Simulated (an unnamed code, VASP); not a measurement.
**Two plane-wave programs on Al5Ga3N8**

File INCAR:

```
SYSTEM = Al5Ga3N8
PREC = Accurate
ENCUT = 600
EDIFF = 1E-6
ISMEAR = 0
SIGMA = 0.1
LREAL = Auto
LASPH = .TRUE.
NELM = 100
ALGO = Normal
ISIF = 3
LWAVE = .FALSE.
LCHARG = .FALSE.
GGA = PS
IBRION = 2
NSW = 100
EDIFFG = -0.05
```

File KPOINTS:

```
Automatic mesh
0
G
  4 6 6
  0 0 0
```

The input POSCAR:

```
Al5Ga3N8
1.0
    0.0000000000      0.0000000000     -5.0820266000
    3.1283090600      5.4183902300      0.0000000000
    3.1283090600     -5.4183902300      0.0000000000
Al Ga N
5 3 8
Direct
    0.0000000000      0.1666666700      0.3333333300
    0.0000000000      0.1666666700      0.8333333300
    0.0000000000      0.6666666700      0.3333333300
    0.5000000000      0.3333333300      0.6666666700
    0.5000000000      0.3333333300      0.1666666700
    0.0000000000      0.6666666700      0.8333333300
    0.5000000000      0.8333333300      0.6666666700
    0.5000000000      0.8333333300      0.1666666700
    0.6250000000      0.1666666700      0.3333333300
    0.6250000000      0.1666666700      0.8333333300
    0.6250000000      0.6666666700      0.3333333300
    0.6250000000      0.6666666700      0.8333333300
    0.1250000000      0.3333333300      0.6666666700
    0.1250000000      0.3333333300      0.1666666700
    0.1250000000      0.8333333300      0.6666666700
    0.1250000000      0.8333333300      0.1666666700
```

Input for the unnamed code:

```yaml
crystal:
  lattice:
    - [0.0, 0.0, -5.0820266]
    - [3.12830906, 5.41839023, 0.0]
    - [3.12830906, -5.41839023, 0.0]
  atoms:
    - { symbol: Al, position: [0.0, 0.16666667, 0.33333333] }
    - { symbol: Al, position: [0.0, 0.16666667, 0.83333333] }
    - { symbol: Al, position: [0.0, 0.66666667, 0.33333333] }
    - { symbol: Ga, position: [0.0, 0.66666667, 0.83333333] }
    - { symbol: Al, position: [0.5, 0.33333333, 0.66666667] }
    - { symbol: Al, position: [0.5, 0.33333333, 0.16666667] }
    - { symbol: Ga, position: [0.5, 0.83333333, 0.66666667] }
    - { symbol: Ga, position: [0.5, 0.83333333, 0.16666667] }
    - { symbol: "N", position: [0.625, 0.16666667, 0.33333333] }
    - { symbol: "N", position: [0.625, 0.16666667, 0.83333333] }
    - { symbol: "N", position: [0.625, 0.66666667, 0.33333333] }
    - { symbol: "N", position: [0.625, 0.66666667, 0.83333333] }
    - { symbol: "N", position: [0.125, 0.33333333, 0.66666667] }
    - { symbol: "N", position: [0.125, 0.33333333, 0.16666667] }
    - { symbol: "N", position: [0.125, 0.83333333, 0.66666667] }
    - { symbol: "N", position: [0.125, 0.83333333, 0.16666667] }
basis:
  ecutwfc: 420
kpoints:
  mp_grid: { grid: [4, 6, 6] }
hamiltonian:
  xc: pbesol
scf:
  occupations: { method: gaussian, width: 0.1 }
output:
  forces: true
  stress: true
  eigenvalues: true
relax:
  adjacent_minimum: "off"
  f_tol: 0.05
  max_steps: 80
  cell: { stress_tol: 0.5 }
```

Alike in both runs: task relaxation of cell and atoms; functional PBEsol; k mesh 4 × 6 × 6; occupations gaussian, width 0.1 eV; no spin polarisation.

|  | VASP | unnamed code |
| --- | --- | --- |
| version | VASP 6.6.1 | unnamed code |
| potentials or method | VASP PAW PBE potentials, release 64 (Al, Ga_d, N) | scalar-relativistic, plane waves, PAW |
| plane-wave cutoff (eV) | 600 | 420 |
| valence electrons in the cell | 94 | 94 |

The unnamed code gave:

- gap on the k mesh at the Fermi level, each at its own relaxed structure (eV): 3.19
- relaxed volume (Å³/atom): 10.80

Problem. What did VASP give for the same quantities?

Solution. gap on the k mesh at the Fermi level, each at its own relaxed structure (eV): 3.21; relaxed volume (Å³/atom): 10.79.

VASP's potentials were made for PBE, not for PBEsol.

Cost of the runs:

- unnamed code: 41 s of wall time on 4 threads of an Intel Xeon Platinum 8488C (Sapphire Rapids), started by `dft run input.yaml --threads 4 --pin off --max-ram 10240MiB --backend cpu --events-out ev --progress --plain --runs-dir out`.

Each time is that of a single run on a host shared with other jobs, which can slow it. The unnamed code's time covers its whole relaxation, of 5 steps. The unnamed code was a development build. These times show the scale of the cost.
